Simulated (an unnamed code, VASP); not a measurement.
Cr in VASP and in the unnamed code

```
Cr
1.0
     0.00000    2.80359    2.80359
     2.80359    0.00000    2.80359
     2.80359    2.80359    0.00000
Cr
2
Direct
  0.12500 0.12500 0.12500
  0.87500 0.87500 0.87500
```

Alike in both runs: task single point; functional r2SCAN; k mesh 11 × 11 × 11; occupations fermi-dirac, width 0.05 eV; collinear spin.

```csv
,VASP,unnamed code
version,VASP 6.6.1,unnamed code
potentials or method,"VASP PAW PBE potentials, release 64 (Cr_pv)","plane waves (500 eV) with PAW, scalar-relativistic"
plane-wave cutoff (eV),520,500
valence electrons in the cell,24,28
```

|  | VASP | unnamed code | unnamed code less VASP |
| --- | --- | --- | --- |
| pressure (GPa) | 1.1 | 1.0 | -0.16 |
| net moment per atom (μB) | 0.00 | 0.00 | 0.000 |
| size of the moment on the site where the two differ most (μB) | 3.58 | 3.32 | -0.258 |

VASP's potentials were made for PBE, not for r2SCAN. Site moments also hang on the region over which each program counts them. VASP's potentials hold 24 valence electrons a cell and the unnamed code's 28, so a difference there can come from the potentials and not from the codes. The unnamed code's warnings: stability check not made.

Cost of the runs:

|  | VASP | unnamed code |
| --- | --- | --- |
| wall time | not given | 40 s |
| run on | 1 core | 1 thread |
| processor | AMD EPYC 9R45 (Zen 5) | Intel Xeon Platinum 8259CL (Skylake/Cascade Lake) |
| launch command | `mpirun -np 1 vasp_std > vasp.out` | `dft run input.yaml --threads 1 --pin off --max-ram 3584MiB --backend cpu --events-out ev --progress --plain --runs-dir out` |

Each run was timed once on a host shared with other jobs, which can slow it. A time includes anything else that the run computed. The unnamed code was a development build. These times show the scale of the cost.
